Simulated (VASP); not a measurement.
# BaTiO3 (R3m) in VASP: single point with BLYP+D3(BJ)

Aim: the single point of BaTiO3 with BLYP+D3(BJ).

Everything below comes from runs of VASP 6.6.1. Logs are shortened: lines on timing, memory, paths and dates and some standing lists are left out, and cuts for length are marked.

## (1) The cell of the first run

Symmetry: R3m, No. 160, trigonal system. The conventional cell has a = 5.688 Å, b = 5.688 Å, c = 7.004 Å, α = 90.00°, β = 90.00°, γ = 120.00°. Within 3.7 Å of Ba (site symmetry 3m) lie 12 O at 2.77 to 2.94 Å and 8 Ti at 3.41 to 3.59 Å. Ti (site symmetry 3m) has 6 O at 1.88 to 2.16 Å within 2.5 Å. Within 2.5 Å of O (site symmetry m) lie 2 Ti at 1.88 to 2.16 Å.

## (2) Single point, BLYP+D3(BJ)

The input, INCAR:

```
  PREC = Accurate
  ENCUT = 1340
  EDIFF = 1E-6
  ISMEAR = 0
  SIGMA = 0.01
  LREAL = F
  LASPH = T
  NELM = 120
  ALGO = Normal
  ISIF = 2
  LWAVE = F
  LCHARG = F
  GGA = B5
  ALDAX = 1.0
  AGGAX = 1.0
  AGGAC = 1.0
  ALDAC = 0.0
  IVDW = 12
  VDW_S6 = 1.0
  VDW_S8 = 2.6996
  VDW_A1 = 0.4298
  VDW_A2 = 4.2359
  NBANDS = 28
  GGA_COMPAT = F
```

The input, KPOINTS:

```
Automatic mesh
0
Gamma
  4 4 4
```

The input, POSCAR:

```
BaTiO3
1.0
    2.8440786527      1.6420295757      2.3345632454
   -2.8440786527      1.6420295757      2.3345632454
    0.0000000000     -3.2840591514      2.3345632454
Ba Ti O
1 1 3
Direct
   -0.0037125251     -0.0037125251     -0.0037125251
    0.4834178222      0.4834178222      0.4834178222
    0.5106730401      0.5106730401      0.0181486228
    0.0181486228      0.5106730401      0.5106730401
    0.5106730401      0.0181486228      0.5106730401
```

Potentials or basis: VASP PAW PBE potentials, release 64 (Ba_sv, Ti_sv, O_h).

Started as:

```sh
$ cat potpaw_PBE.64/Ba_sv/POTCAR potpaw_PBE.64/Ti_sv/POTCAR potpaw_PBE.64/O_h/POTCAR > POTCAR
$ mpirun -np 1 vasp_std > vasp.out
```

OUTCAR:

```text
PREC = Accurate
   ENCUT = 1340
   EDIFF = 1E-6
   ISMEAR = 0
   LREAL = F
   LASPH = T
   NELM = 120
   ISIF = 2
   GGA = B5
   IVDW = 12
 IVDW          = 12

 ion  position               nearest neighbor table
   1  0.996  0.996  0.996-   3 2.77   4 2.77   5 2.77   4 2.85   5 2.85   5 2.85   4 2.85   3 2.85
                             3 2.85   3 2.94   4 2.94   5 2.94   2 3.41   2 3.46   2 3.46   2 3.46
   2  0.483  0.483  0.483-   3 1.88   4 1.88   5 1.88   3 2.16   4 2.16   5 2.16   1 3.41   1 3.46
                             1 3.46   1 3.46   1 3.52   1 3.52   1 3.52   1 3.59
   3  0.511  0.511  0.018-   2 1.88   2 2.16   1 2.77   1 2.85   1 2.85   1 2.94
   4  0.018  0.511  0.511-   2 1.88   2 2.16   1 2.77   1 2.85   1 2.85   1 2.94
   5  0.511  0.018  0.511-   2 1.88   2 2.16   1 2.77   1 2.85   1 2.85   1 2.94

  LATTYP: Found a trigonal (rhomboedric) cell.
 ALAT       =     4.0292964717
 COS(alpha) =     0.0035517385

  Lattice vectors:

 A1 = (   2.8440786527,   1.6420295757,   2.3345632454)
 A2 = (  -2.8440786527,   1.6420295757,   2.3345632454)
 A3 = (   0.0000000000,  -3.2840591514,   2.3345632454)

Analysis of symmetry for initial positions (statically):
=====================================================================
 Subroutine PRICEL returns:
 Original cell was already a primitive cell.

 Routine SETGRP: Setting up the symmetry group for a
 trigonal (rhombohedral) supercell.

 Subroutine GETGRP returns: Found  6 space group operations
 (whereof  6 operations were pure point group operations)
 out of a pool of 12 trial point group operations.

The static configuration has the point symmetry C_3v.

Analysis of symmetry for dynamics (positions and initial velocities):
=====================================================================
 Subroutine PRICEL returns:
 Original cell was already a primitive cell.

 Routine SETGRP: Setting up the symmetry group for a
 trigonal (rhombohedral) supercell.

 Subroutine GETGRP returns: Found  6 space group operations
 (whereof  6 operations were pure point group operations)
 out of a pool of 12 trial point group operations.

The dynamic configuration has the point symmetry C_3v.

 Subroutine INISYM returns: Found  6 space group operations
 (whereof  6 operations are pure point group operations),
 and found     1 'primitive' translations
[... 86 lines left out ...]
   LASPH  =      T    aspherical Exc in radial PAW
   ENCUT  = 1340.0 eV  98.49 Ry    9.92 a.u.  12.03 12.03 12.03*2*pi/ulx,y,z
   NELM   =    120;   NELMIN=  2; NELMDL= -5     # of ELM steps
   EDIFF  = 0.1E-05   stopping-criterion for ELM
   LREAL  =      F    real-space projection
   EDIFFG = 0.1E-04   stopping-criterion for IOM
   NSW    =      0    number of steps for IOM
   IBRION =     -1    ionic relax: 0-MD 1-quasi-New 2-CG
   NFREE  =      0    steps in history (QN), initial steepest desc. (CG)
   ISIF   =      2    stress and relaxation
   ISYM   =      2    0-nonsym 1-usesym 2-fastsym
   POTIM  = 0.5000    time-step for ionic-motion
   TEBEG  =    0.0;   TEEND  =   0.0 temperature during run
   PSTRESS=    0.0 pullay stress
   NELECT =      40.0000    total number of electrons
   NUPDOWN=      -1.0000    fix difference up-down
   EMIN   =  10.00;   EMAX   =-10.00  energy-range for DOS
   EFERMI =   0.00;   METHOD = LEGACY
   ISMEAR =     0;   SIGMA  =   0.01  broadening in eV -4-tet -1-fermi 0-gaus
   EFERMI_NEDOS =   21; number of points for ismear=-14 and -15
   IALGO  =     38    algorithm
   IMIX   =      4    mixing-type and parameters
     AMIX     =   0.40;   BMIX     =  1.00
     AMIX_MAG =   1.60;   BMIX_MAG =  1.00
  volume/ion in A,a.u.               =      13.08        88.29
  Fermi-wavevector in a.u.,A,eV,Ry     =   1.389531  2.625833 26.270092  1.930797
  Thomas-Fermi vector in A             =   2.513553
   LORBIT       =      0    0 simple, 1 ext, 2 COOP (PROOUT), +10 PAW based schemes
   GGA     = B5    functional components
   LHFCALC =     F    Hartree Fock is set to
   AEXX    =    0.0000 exact exchange contribution
   IVDW    =    12    specifies the selected vdW correction
   LEPSILON=     F    determine dielectric tensor
   LRPA    =     F    only Hartree local field effects (RPA)
 non-spin polarized calculation
 Gauss-broadening in eV      SIGMA  =   0.01
  energy-cutoff  :     1340.00
  volume of cell :       65.42
 maximum number of plane-waves:      7305
   NGX = 25   NGY = 25   NGZ = 25

 number of electron      40.0000001 magnetization

 Free energy of the ion-electron system (eV)
  ---------------------------------------------------
  ext. energy  EPLUGINS =         0.00000000
  ---------------------------------------------------
  free energy    TOTEN  =       -38.15590738 eV

  energy without entropy =      -38.15590738  energy(sigma->0) =      -38.15590738

 E-fermi :   4.3946     XC(G=0): -10.6221

 val. band max:        4.3048374441   @ k =   0.5000   0.5000   0.5000
 cond. band min:       6.7422679205   @ k =   0.0000   0.0000   0.0000
 fundamental gap:      2.4374304764
 Fermi energy:         4.3946349357

 k-point     1 :       0.0000    0.0000    0.0000
  band No.  band energies     occupation
      1     -51.8471      2.00000
      2     -28.2398      2.00000
      3     -28.2378      2.00000
      4     -28.2378      2.00000
      5     -20.5000      2.00000
      6     -12.3485      2.00000
[... 392 lines left out ...]
     27      12.1999      0.00000
     28      12.1999      0.00000

------------------------ aborting loop because EDIFF is reached ----------------------------------------

 Edisp (eV)   -3.00533

 E8    (eV) :    -2.2483

  FORCE on cell =-STRESS in cart. coord.  units (eV):
  Direction    XX          YY          ZZ          XY          YZ          ZX
  --------------------------------------------------------------------------------------
  -------------------------------------------------------------------------------------
  Total       0.71978     0.71978     0.66113    -0.00000    -0.00000     0.00000
  in kB      17.62920    17.62920    16.19269    -0.00000    -0.00000     0.00000
  external pressure =       17.15 kB  Pullay stress =        0.00 kB

 VOLUME and BASIS-vectors are now :
 -----------------------------------------------------------------------------
  energy-cutoff  :     1340.00
  volume of cell :       65.42
      direct lattice vectors                 reciprocal lattice vectors
     2.844078653  1.642029576  2.334563245     0.175803858  0.101500405  0.142781882
    -2.844078653  1.642029576  2.334563245    -0.175803858  0.101500405  0.142781882
     0.000000000 -3.284059151  2.334563245     0.000000000 -0.203000810  0.142781882

 POSITION                                       TOTAL-FORCE (eV/Angst)
 -----------------------------------------------------------------------------------
      0.00000      0.00000      6.97769         0.000000      0.000000      0.042289
      0.00000      0.00000      3.38571         0.000000      0.000000      0.105469
      0.00000      1.61748      2.42677         0.000000      0.048702     -0.049253
     -1.40078     -0.80874      2.42677        -0.042177     -0.024351     -0.049253
      1.40078     -0.80874      2.42677         0.042177     -0.024351     -0.049253
 -----------------------------------------------------------------------------------
    total drift:                                0.000000     -0.000000      0.000848

  FREE ENERGIE OF THE ION-ELECTRON SYSTEM (eV)
  ---------------------------------------------------
  free  energy   TOTEN  =       -41.1612326415 eV

  energy  without entropy=      -41.1612326415  energy(sigma->0) =      -41.16123264
```

OSZICAR:

```text
N       E                     dE             d eps       ncg     rms          rms(c)
DAV:   1     0.699403280302E+03    0.69940E+03   -0.35606E+04   728   0.310E+03
DAV:   2     0.870737365580E+02   -0.61233E+03   -0.58471E+03   732   0.657E+02
DAV:   3    -0.400650763688E+02   -0.12714E+03   -0.11920E+03  1068   0.221E+02
DAV:   4    -0.494847590643E+02   -0.94197E+01   -0.93751E+01   960   0.580E+01
DAV:   5    -0.498778129750E+02   -0.39305E+00   -0.39272E+00  1132   0.112E+01    0.246E+01
DAV:   6    -0.383635626822E+02    0.11514E+02   -0.63441E+01  1124   0.705E+01    0.109E+01
DAV:   7    -0.383966996585E+02   -0.33137E-01   -0.14386E+01  1008   0.280E+01    0.751E+00
DAV:   8    -0.382020449750E+02    0.19465E+00   -0.76667E-01   852   0.733E+00    0.448E+00
DAV:   9    -0.381942390177E+02    0.78060E-02   -0.60342E-01  1096   0.746E+00    0.197E+00
DAV:  10    -0.381628018064E+02    0.31437E-01   -0.28559E-01   972   0.495E+00    0.714E-01
DAV:  11    -0.381577651961E+02    0.50366E-02   -0.42487E-02   948   0.131E+00    0.435E-01
DAV:  12    -0.381563016533E+02    0.14635E-02   -0.14124E-02   952   0.114E+00    0.164E-01
DAV:  13    -0.381559202985E+02    0.38135E-03   -0.11692E-03   896   0.348E-01    0.434E-02
DAV:  14    -0.381559058828E+02    0.14416E-04   -0.15558E-04  1104   0.105E-01    0.922E-03
DAV:  15    -0.381559073268E+02   -0.14440E-05   -0.24889E-05   872   0.375E-02    0.677E-03
DAV:  16    -0.381559073756E+02   -0.48780E-07   -0.29187E-06   760   0.178E-02
   1 F= -.41161233E+02 E0= -.41161233E+02  d E =-.842405E-39
```

stdout:

```text
POSCAR found type information on POSCAR BaTiO
 POSCAR found :  3 types and       5 ions
 scaLAPACK will be used
 -----------------------------------------------------------------------------
|                                                                             |
|                                                                             |
|     You enforced a specific xc type in the INCAR file but a different       |
|     I HOPE YOU KNOW WHAT YOU ARE DOING!                                     |
|                                                                             |
 -----------------------------------------------------------------------------

 LDA part: xc-table for (Slater(with rela. corr.)+VWN5), standard interpolation
 POSCAR, INCAR and KPOINTS ok, starting setup
 FFT: planning ... GRIDC
 FFT: planning ... GRID_SOFT
 FFT: planning ... GRID
 WAVECAR not read
 entering main loop
```

It took 1.7 min on 1 thread of AMD EPYC 9R45 (Zen 5), shared host; peak memory 0.36 GiB.

What came out:

| Property | Result |
| --- | --- |
| Free energy | -41.1612 eV |
| Pressure | 1.7 GPa |
| Largest force | 0.105 eV/Å |
| Band gap on the k mesh | 2.44 eV (least direct gap 2.87 eV) |
| Dispersion energy per atom | -0.601 eV |

Forces in eV/Å, atoms in the order of the input:
```
Ba   0.000  0.000  0.042
Ti   0.000  0.000  0.105
O    0.000  0.049 -0.049
O   -0.042 -0.024 -0.049
O    0.042 -0.024 -0.049
```

Caveat: the PAW data sets were made with another functional, which shifts forces and pressure a little; spin-orbit coupling is left out, which moves the levels of the heavy elements. BLYP gaps usually lie below the measured ones, often by a third to a half.
